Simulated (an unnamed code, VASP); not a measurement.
# GaP: VASP beside the unnamed code

```
Ga P
1.0
     0.02122    2.68997    2.66875
     2.68997    0.02122    2.66875
     2.71120    2.71120    0.00000
Ga P
1 1
Direct
  0.00120 0.00120 0.99880
  0.24880 0.24880 0.25120
```

Change from the starting cell: strained cell.

Alike in both runs: functional LDA; k mesh 8 × 8 × 8; occupations gaussian, width 0.02 eV; no spin polarisation.

The unnamed code relaxed the structure, and its values are those at the end. VASP's run is a single point on that final structure, the one shown.

|  | VASP | unnamed code |
| --- | --- | --- |
| version | VASP 6.6.1 | unnamed code |
| potentials or method | VASP PAW LDA potentials, release 64 (Ga_d, P) | scalar-relativistic, plane waves, PAW |
| plane-wave cutoff (eV) | 500 | 420 |
| valence electrons in the cell | 18 | 18 |

```tsv
	VASP	unnamed code	unnamed code less VASP
gap on the k mesh at the Fermi level (eV)	1.24	1.25	+0.001
least direct gap on the mesh (eV)	1.96	1.94	-0.029
pressure (GPa)	1.4	1.3	-0.07
```

The unnamed code warns that its potentials were made for another functional, while VASP's fit it. LDA's correlation is that of Perdew and Zunger in VASP and of Perdew and Wang (1992) in the unnamed code. The unnamed code's warnings: stress scf threshold loose.

Time and hardware:

|  | VASP | unnamed code |
| --- | --- | --- |
| wall time | not given | 1.8 s |
| run on | 1 core | 4 threads |
| processor | Intel Xeon 8259CL | Intel Xeon 6975P-C (Granite Rapids) |
| launch command | `mpirun -np 1 vasp_std > vasp.out` | `dft run input.yaml --threads 4 --pin off --max-ram 10240MiB --backend cpu --events-out ev --progress --plain --runs-dir out` |

Each time is that of a single run on a shared host, so it is rough. The unnamed code's time covers its whole relaxation, of 2 steps. The unnamed code was a development build. These times show the scale of the cost.
